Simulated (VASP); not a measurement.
## ZrSeS: single point with LDA

Crystal: ZrSeS.

```
CELL_PARAMETERS angstrom
3.75002 0.00000 0.00000
-1.87501 3.24762 0.00000
0.00000 0.00000 6.23482
ATOMIC_POSITIONS crystal
Zr 0.66667 0.33333 0.01251
Se 0.33333 0.66667 0.75338
S 0.00000 0.00000 0.23411
```

```json
{"Program": "VASP 6.6.1", "Task": "single point", "Functional": "LDA", "Potentials or basis": "VASP PAW LDA potentials, release 64 (Zr_sv, Se, S)", "Cutoff": "500 eV", "k mesh": "6 × 6 × 4", "Occupations": "gaussian, width 0.1 eV", "Spin": "no spin polarisation", "Dipole correction": "no", "Further INCAR settings": "ALGO = Normal; EDIFF = 1e-06; NBANDS = 19"}
```

```
Pressure               : -4.2 GPa
Largest force          : 0.318 eV/Å
Band gap on the k mesh : 0.57 eV (least direct gap 1.16 eV)
```

Forces on the atoms (eV/Å):
```
Zr   0.000  0.000  0.084
Se   0.000  0.000  0.234
S    0.000  0.000 -0.318
```

Stress tensor (GPa, compression positive):
```
-4.65  0.00  0.00
 0.00 -4.65  0.00
 0.00  0.00 -3.28
```

Levels at points of the mesh, in eV from the valence-band top:
| k point | band 9 | band 10 | band 11 | band 12 | band 13 | band 14 | band 15 | band 16 |
| --- | --- | --- | --- | --- | --- | --- | --- | --- |
| (0.00, 0.00, 0.00) | -2.90 | -0.22 | 0.00 | 0.00 | 1.16 | 1.16 | 1.85 | 4.59 |
| (0.50, 0.00, 0.00) | -2.65 | -2.63 | -1.87 | -1.17 | 0.74 | 2.70 | 2.98 | 5.13 |
| (0.00, 0.00, 0.50) | -2.87 | -1.87 | -0.10 | -0.10 | 1.14 | 1.14 | 2.18 | 4.88 |
| (0.50, 0.00, 0.50) | -2.74 | -2.45 | -1.02 | -0.98 | 0.57 | 2.70 | 2.96 | 4.79 |

Wall time 25 s on 1 thread of Intel(R) Xeon(R) Processor (Emerald Rapids) (shared host), peak memory 0.18 GiB.

Caveat: the cell stands under tension; semilocal functionals underestimate gaps, and a narrow one can read as zero. A k mesh can miss the band edges.
